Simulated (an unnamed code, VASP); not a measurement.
Two plane-wave programs on PbF2

POSCAR

```
PbF2
1.0
    0.0000000000      3.0366716250      3.0366716250
    2.9698500000      0.0668216250      2.9698500000
    2.9698500000      2.9698500000      0.0668216250
Pb F
1 2
Direct
    0.0000000000      0.0000000000      0.0000000000
    0.2500000000      0.2500000000      0.2500000000
    0.7500000000      0.7500000000      0.7500000000
```

INCAR.step1

```
  PREC = Accurate
  ENCUT = 520
  ISMEAR = 0
  SIGMA = 0.05
  LREAL = False
  LASPH = True
  NELM = 80
  NBANDS = 21
  GGA = PE
  ALGO = Normal
  EDIFF = 1E-4
  LWAVE = True
  LCHARG = False
```

INCAR.step2

```
  PREC = Accurate
  ENCUT = 520
  EDIFF = 1E-7
  ISMEAR = 0
  SIGMA = 0.05
  LREAL = False
  LASPH = True
  NELM = 80
  ALGO = Normal
  ISIF = 2
  LWAVE = False
  LCHARG = False
  METAGGA = R2SCAN
  LMIXTAU = True
  NBANDS = 21
  ISTART = 1
```

Contents of KPOINTS:

```
regular mesh
0
Gamma
  8 8 8
```

Input for the unnamed code:

```yaml
crystal:
  lattice:
    - [0.0, 3.036671625, 3.036671625]
    - [2.96985, 0.066821625, 2.96985]
    - [2.96985, 2.96985, 0.066821625]
  atoms:
    - { symbol: Pb, position: [0.0, 0.0, 0.0] }
    - { symbol: F, position: [0.25, 0.25, 0.25] }
    - { symbol: F, position: [0.75, 0.75, 0.75] }
basis:
  ecutwfc: 500
kpoints:
  mp_grid: { grid: [8, 8, 8] }
hamiltonian:
  xc: r2scan
scf:
  occupations: { method: gaussian, width: 0.05 }
output:
  forces: true
  stress: true
  eigenvalues: true
```

Change from the starting cell: strain +0.0450 x Voigt [0, 0, 0, 1, 0, 0], atoms carried along.

Alike in both runs: task single point; functional r2SCAN; k mesh 8 × 8 × 8; occupations gaussian, width 0.05 eV; no spin polarisation.

|  | VASP | unnamed code |
| --- | --- | --- |
| version | VASP 6.6.1 | unnamed code |
| potentials or method | VASP PAW PBE potentials, release 64 (Pb_d, F) | scalar-relativistic, plane waves, PAW |
| plane-wave cutoff (eV) | 520 | 500 |
| valence electrons in the cell | 28 | 28 |

The unnamed code gave:

| Item | Value |
| --- | --- |
| gap on the k mesh at the Fermi level (eV) | 4.92 |
| least direct gap on the mesh (eV) | 5.06 |
| pressure (GPa) | -0.5 |
| traceless stress, the component that is largest in VASP (GPa) | -1.45 |
| rms of the force components (eV/Å) | 0.054 |

Question: What did VASP give for the same quantities?

Answer: gap on the k mesh at the Fermi level (eV): 4.92; least direct gap on the mesh (eV): 5.06; pressure (GPa): -0.6; traceless stress, the component that is largest in VASP (GPa): -1.50; rms of the force components (eV/Å): 0.057.

VASP's potentials were made for PBE, not for r2SCAN. Atom by atom the forces differ by 0.003 eV/Å (rms over components).

Spin-orbit coupling is off throughout.

How long it took:

|  | unnamed code | VASP |
| --- | --- | --- |
| wall time | 6 s | not given |
| run on | 1 thread | 1 core |
| processor | virtual AMD Turin (Zen 5) | virtual AMD Turin |
| launch command | `dft run input.yaml --threads 1 --pin off --max-ram 2560MiB --backend cpu --events-out ev --progress --plain --runs-dir out` | `mpirun -np 1 vasp_std > vasp.out` |

Each run was timed once on a host shared with other jobs, which can slow it. A time includes anything else that the run computed. The unnamed code was a development build.
